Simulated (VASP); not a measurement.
A run of VASP 6.6.1:

File INCAR:

```
PREC = Accurate ; ENCUT = 500
EDIFF = 1E-7 ; ISMEAR = 0
SIGMA = 0.1 ; LREAL = False
LASPH = True ; NELM = 120
ALGO = Normal ; ISIF = 3
LWAVE = False ; LCHARG = False
GGA = PS ; IBRION = 2
NSW = 100 ; EDIFFG = -0.002
GGA_COMPAT = False ; NELMIN = 4
```

The input KPOINTS:

```
regular mesh
0
Gamma
  20 20 20
```

The input POSCAR:

```
Ir
1.0
   -1.5379695217      1.5379695217      1.5379695217
    1.5379695217     -1.5379695217      1.5379695217
    1.5379695217      1.5379695217     -1.5379695217
Ir
1
Direct
    0.0000000000      0.0000000000      0.0000000000
```

Potentials or basis: VASP PAW PBE potentials, release 64 (Ir).

The run is started by

```console
$ cat potpaw_PBE.64/Ir/POTCAR > POTCAR
$ mpirun -np 1 vasp_std > vasp.out
```

Hardware: 1 thread of Intel Xeon 8481C, on a shared host.

Question: Estimate the wall time of this run.

Answer: Wall time 39 s on 1 thread of Intel Xeon 8481C (shared host), peak memory 0.16 GiB. Counts: scf iterations 26, k points 256, ion steps 3.
